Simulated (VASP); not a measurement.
# EuS (Fm-3m) in VASP: a series of runs

Aim: see how the results for EuS move with the level of theory and the settings. Levels: PBEsol-based screened hybrid with 25 % exact exchange, r2SCAN. Tasks: single point.

Program: VASP 6.6.1. These are calculated values, not measurements. Logs are shortened: lines on timing, memory, paths and dates and some standing lists are left out, and cuts for length are marked.

**The experiment to reproduce.**

“Crystal-field mediated electronic transitions of EuS up to 35 GPa”, 2022, pmc:8786971 reports, for a powder of EuS at 300 K: band gap 1.72 eV (optical).

How close the calculation comes is told below.

### Step 1. The cell of the first run

The structure is cubic, space group Fm-3m (No. 225). The conventional cell has a = 5.902 Å, b = 5.902 Å, c = 5.902 Å, α = 90.00°, β = 90.00°, γ = 90.00°. Within 3.9 Å of Eu (site symmetry m-3m) lie 6 S at 2.95 Å. Within 3.9 Å of S (site symmetry m-3m) lie 6 Eu at 2.95 Å.

### Step 2. Single point, PBEsol-based screened hybrid with 25 % exact exchange, collinear spin, ferromagnetic start

Contents of POSCAR:

```
EuS
1.0
    0.0000000000      2.9508338847      2.9508338847
    2.9508338847      0.0000000000      2.9508338847
    2.9508338847      2.9508338847      0.0000000000
Eu S
1 1
Direct
    0.0000000000      0.0000000000      0.0000000000
    0.5000000000      0.5000000000      0.5000000000
```

Contents of INCAR.step1:

```
SYSTEM = EuS
PREC     = Accurate       ! precision mode
ENCUT    = 520            ! plane-wave cutoff, eV
EDIFF    = 1E-5           ! SCF threshold, eV
ISMEAR   = -1             ! smearing method
SIGMA    = 0.05           ! smearing width, eV
LREAL    = .FALSE.        ! projectors in reciprocal space
LASPH    = .TRUE.         ! aspherical terms in the spheres
NELM     = 200            ! most SCF steps
ALGO     = Normal         ! electronic algorithm
ISIF     = 2              ! what is computed and relaxed
LWAVE    = .TRUE.         ! write WAVECAR
LCHARG   = .FALSE.        ! write CHGCAR
ISPIN    = 2              ! spin polarisation
MAGMOM   = 7 0            ! initial moments
LORBIT   = 11             ! projections on sites
LMAXMIX  = 6              ! l up to which the mixer works
NBANDS   = 22             ! bands
GGA      = PE             ! functional
GGA_COMPAT= .FALSE.
```

Contents of INCAR.step2:

```
SYSTEM = EuS
PREC     = Accurate       ! precision mode
ENCUT    = 520            ! plane-wave cutoff, eV
EDIFF    = 1E-6           ! SCF threshold, eV
ISMEAR   = -1             ! smearing method
SIGMA    = 0.05           ! smearing width, eV
LREAL    = .FALSE.        ! projectors in reciprocal space
LASPH    = .TRUE.         ! aspherical terms in the spheres
NELM     = 200            ! most SCF steps
ALGO     = Normal         ! electronic algorithm
ISIF     = 2              ! what is computed and relaxed
LWAVE    = .FALSE.        ! write WAVECAR
LCHARG   = .FALSE.        ! write CHGCAR
ISPIN    = 2              ! spin polarisation
MAGMOM   = 7 0            ! initial moments
LORBIT   = 11             ! projections on sites
LMAXMIX  = 6              ! l up to which the mixer works
GGA      = PS             ! functional
LHFCALC  = .TRUE.         ! exact exchange
AEXX     = 0.25           ! exact-exchange fraction
HFSCREEN = 0.207          ! screening, 1/A
PRECFOCK = Normal       
NBANDS   = 22             ! bands
ISTART   = 1            
GGA_COMPAT= .FALSE.
```

Contents of KPOINTS:

```
regular mesh
0
G
  4 4 4
  0 0 0
```

Potentials or basis: VASP PAW PBE potentials, release 64 (Eu, S).

On the command line:

```bash
cat potpaw_PBE.64/Eu/POTCAR potpaw_PBE.64/S/POTCAR > POTCAR
cp INCAR.step1 INCAR
mpirun -np 1 vasp_std > vasp.out
cp INCAR.step2 INCAR
mpirun -np 1 vasp_std > vasp.out
```

OUTCAR:

```text
SYSTEM = EuS
   PREC = Accurate
   ENCUT = 520
   EDIFF = 1E-6
   ISMEAR = -1
   LREAL = .FALSE.
   LASPH = .TRUE.
   NELM = 200
   ISIF = 2
   ISPIN = 2
   LORBIT = 11
   GGA = PS
   LHFCALC = .TRUE.
   AEXX = 0.25
   HFSCREEN = 0.207
   PRECFOCK = Normal
   ISTART = 1

 ion  position               nearest neighbor table
   1  0.000  0.000  0.000-   2 2.95   2 2.95   2 2.95   2 2.95   2 2.95   2 2.95
   2  0.500  0.500  0.500-   1 2.95   1 2.95   1 2.95   1 2.95   1 2.95   1 2.95

  LATTYP: Found a face centered cubic cell.
 ALAT       =     5.9016677694

  Lattice vectors:

 A1 = (   0.0000000000,   2.9508338847,   2.9508338847)
 A2 = (   2.9508338847,   0.0000000000,   2.9508338847)
 A3 = (   2.9508338847,   2.9508338847,   0.0000000000)

Analysis of symmetry for initial positions (statically):
=====================================================================
 Subroutine PRICEL returns:
 Original cell was already a primitive cell.

 Routine SETGRP: Setting up the symmetry group for a
 face centered cubic supercell.

 Subroutine GETGRP returns: Found 48 space group operations
 (whereof 48 operations were pure point group operations)
 out of a pool of 48 trial point group operations.

The static configuration has the point symmetry O_h .

Analysis of symmetry for dynamics (positions and initial velocities):
=====================================================================
 Subroutine PRICEL returns:
 Original cell was already a primitive cell.

 Routine SETGRP: Setting up the symmetry group for a
 face centered cubic supercell.

 Subroutine GETGRP returns: Found 48 space group operations
 (whereof 48 operations were pure point group operations)
 out of a pool of 48 trial point group operations.

The dynamic configuration has the point symmetry O_h .

Analysis of structural, dynamic, and magnetic symmetry:
=====================================================================
 Subroutine PRICEL returns:
 Original cell was already a primitive cell.

 Routine SETGRP: Setting up the symmetry group for a
 face centered cubic supercell.

 Subroutine GETGRP returns: Found 48 space group operations
 (whereof 48 operations were pure point group operations)
 out of a pool of 48 trial point group operations.

The overall configuration has the point symmetry O_h .

 Subroutine INISYM returns: Found 48 space group operations
 (whereof 48 operations are pure point group operations),
 and found     1 'primitive' translations

----------------------------------------------------------------------------------------

                                     Primitive cell

  volume of cell :      51.3883

  direct lattice vectors                    reciprocal lattice vectors
     0.000000000  2.950833885  2.950833885    -0.169443628  0.169443628  0.169443628
     2.950833885  0.000000000  2.950833885     0.169443628 -0.169443628  0.169443628
     2.950833885  2.950833885  0.000000000     0.169443628  0.169443628 -0.169443628

  length of vectors
     4.173109300  4.173109300  4.173109300     0.293484973  0.293484973  0.293484973

  position of ions in fractional coordinates (direct lattice)
     0.000000000  0.000000000  0.000000000
     0.500000000  0.500000000  0.500000000

  ion indices of the primitive-cell ions
   primitive index   ion index
                 1           1
                 2           2

----------------------------------------------------------------------------------------

 KPOINTS: regular mesh

Automatic generation of k-mesh.
 Grid dimensions read from file:
 generate k-points for:    4    4    4

 Generating k-lattice:

  Cartesian coordinates                     Fractional coordinates (reciprocal lattice)
    -0.042360907  0.042360907  0.042360907     0.250000000  0.000000000  0.000000000
     0.042360907 -0.042360907  0.042360907     0.000000000  0.250000000  0.000000000
     0.042360907  0.042360907 -0.042360907     0.000000000  0.000000000  0.250000000

  Length of vectors
     0.073371243  0.073371243  0.073371243

[... 43 lines left out ...]
   NKREDZ  =     1    reduce k-point grid by
   AEXX    =    0.2500 exact exchange contribution
   HFSCREEN=    0.2070 screening length (either q_TF or 0.3 A-1)
   HFSCREENC=   0.2070 screening length for correlation (either q_TF or 0.3 A-1)
   ENCUTFOCK=  -1.0 apply spherical cutoff to Coloumb kernel
   IVDW    =     0    specifies the selected vdW correction
   LEPSILON=     F    determine dielectric tensor
   LRPA    =     F    only Hartree local field effects (RPA)
 spin polarized calculation
  energy-cutoff  :      520.00
  volume of cell :       51.39
 maximum number of plane-waves:      1411
 NGX is ok and might be reduce to    32

 number of electron      22.9999997 magnetization       7.0009322

 Free energy of the ion-electron system (eV)
  ---------------------------------------------------
  ext. energy  EPLUGINS =         0.00000000
  ---------------------------------------------------
  free energy    TOTEN  =       -32.34278566 eV

  energy without entropy =      -32.34124233  energy(sigma->0) =      -32.34201400

 E-fermi :   3.5998     XC(G=0):  -8.1919

 val. band max:        3.4844360153   @ k =   0.0000   0.0000   0.0000
 cond. band min:       3.7123178811   @ k =   0.5000   0.5000   0.0000
 fundamental gap:      0.2278818658
 Fermi energy:         3.5997670623

 spin component 1

 k-point     1 :       0.0000    0.0000    0.0000
  band No.  band energies     occupation
      1     -39.2389      1.00000
      2     -16.9067      1.00000
      3     -16.9067      1.00000
      4     -16.9067      1.00000
      5     -10.9392      1.00000
      6       0.7963      1.00000
[... 173 lines left out ...]
      5     -10.2349      1.00000
      6      -0.5593      1.00000
[... 14 lines left out ...]
     21      12.8317      0.00000
     22      13.3878      0.00000
 Fermi energy:         3.5997670623

 spin component 2

 k-point     1 :       0.0000    0.0000    0.0000
  band No.  band energies     occupation
      1     -35.9186      1.00000
      2     -14.4163      1.00000
      3     -14.4163      1.00000
      4     -14.4163      1.00000
      5     -10.9573      1.00000
      6       1.1172      1.00000
[... 174 lines left out ...]
      6      -0.4242      1.00000
[... 14 lines left out ...]
     21      13.8016      0.00000
     22      14.1029      0.00000

------------------------ aborting loop because EDIFF is reached ----------------------------------------

  FORCE on cell =-STRESS in cart. coord.  units (eV):
  Direction    XX          YY          ZZ          XY          YZ          ZX
  --------------------------------------------------------------------------------------
  -------------------------------------------------------------------------------------
  Total       -0.2703285     -0.2703285     -0.2703285      0.0000000      0.0000000      0.0000000
  in kB       -8.4282646     -8.4282646     -8.4282646      0.0000000      0.0000000      0.0000000
  external PRESSURE =      -8.4282646 kB  Pullay stress =       0.0000000 kB

 VOLUME and BASIS-vectors are now :
 -----------------------------------------------------------------------------
  energy-cutoff  :      520.00
  volume of cell :       51.39
      direct lattice vectors                 reciprocal lattice vectors
     0.000000000  2.950833885  2.950833885    -0.169443628  0.169443628  0.169443628
     2.950833885  0.000000000  2.950833885     0.169443628 -0.169443628  0.169443628
     2.950833885  2.950833885  0.000000000     0.169443628  0.169443628 -0.169443628

 POSITION                                       TOTAL-FORCE (eV/Angst)
 -----------------------------------------------------------------------------------
      0.00000      0.00000      0.00000         0.000000      0.000000     -0.000000
      2.95083      2.95083      2.95083        -0.000000     -0.000000      0.000000
 -----------------------------------------------------------------------------------
    total drift:                               -0.000040     -0.000034     -0.000038

  FREE ENERGIE OF THE ION-ELECTRON SYSTEM (eV)
  ---------------------------------------------------
  free  energy   TOTEN  =       -32.3427856633 eV

  energy  without entropy=      -32.3412423339  energy(sigma->0) =      -32.34201400

 total charge

# of ion       s       p       d       f       tot
--------------------------------------------------
    1        2.030   5.795   0.240   6.803  14.868
    2        1.306   2.463   0.000   0.000   3.769
--------------------------------------------------
tot          3.336   8.258   0.240   6.803  18.637

 magnetization (x)

# of ion       s       p       d       f       tot
--------------------------------------------------
    1       -0.012  -0.097   0.044   6.778   6.714
    2       -0.007  -0.055   0.000   0.000  -0.062
--------------------------------------------------
tot         -0.019  -0.152   0.044   6.778   6.652
```

It took 29 min on 1 thread of Intel Xeon Platinum 8375C at 2.90GHz (Ice Lake), shared host; peak memory 0.32 GiB.

Results:

* Free energy: -32.3428 eV
* Pressure: -0.8 GPa
* Band gap on the k mesh: 0.23 eV (least direct gap 0.49 eV)
* Net moment: 7.00 μB per cell
* Site moments: Eu +6.71; S -0.06 μB
* Valence electrons inside the program's atomic spheres: Eu 14.87; S 3.77

Levels at points of the mesh, in eV from the valence-band top:
Spin up:
```csv
k point,band 13,band 14,band 15,band 16,band 17,band 18
"(0.00, 0.00, 0.00)",0.00,0.00,0.00,2.29,2.44,2.44
"(0.50, 0.00, 0.00)",-0.58,-0.55,-0.54,4.27,4.94,5.48
"(0.50, 0.50, 0.00)",-0.56,-0.26,-0.26,0.23,4.72,4.88
```
Spin down:
```
           k point  band 6  band 7  band 8  band 9  band 10  band 11
(0.00, 0.00, 0.00)   -2.37   -2.37   -2.37    2.73     3.16     3.16
(0.50, 0.00, 0.00)   -5.25   -3.67   -3.67    4.32     5.67     6.52
(0.50, 0.50, 0.00)   -3.64   -2.76   -2.76    0.87     5.45     5.65
```

Caveat: the k points lie up to 0.46 Å⁻¹ apart; the PAW data sets were made with another functional, which shifts forces and pressure a little; spin-orbit coupling is left out, which moves the levels of the heavy elements; a cell with one magnetic atom can't hold antiferromagnetic order, which such compounds often take. A k mesh can miss the band edges.

(Part 1 of 2 ends here.)

The gap in the log of VASP goes by the Fermi energy; the results here count the filled bands.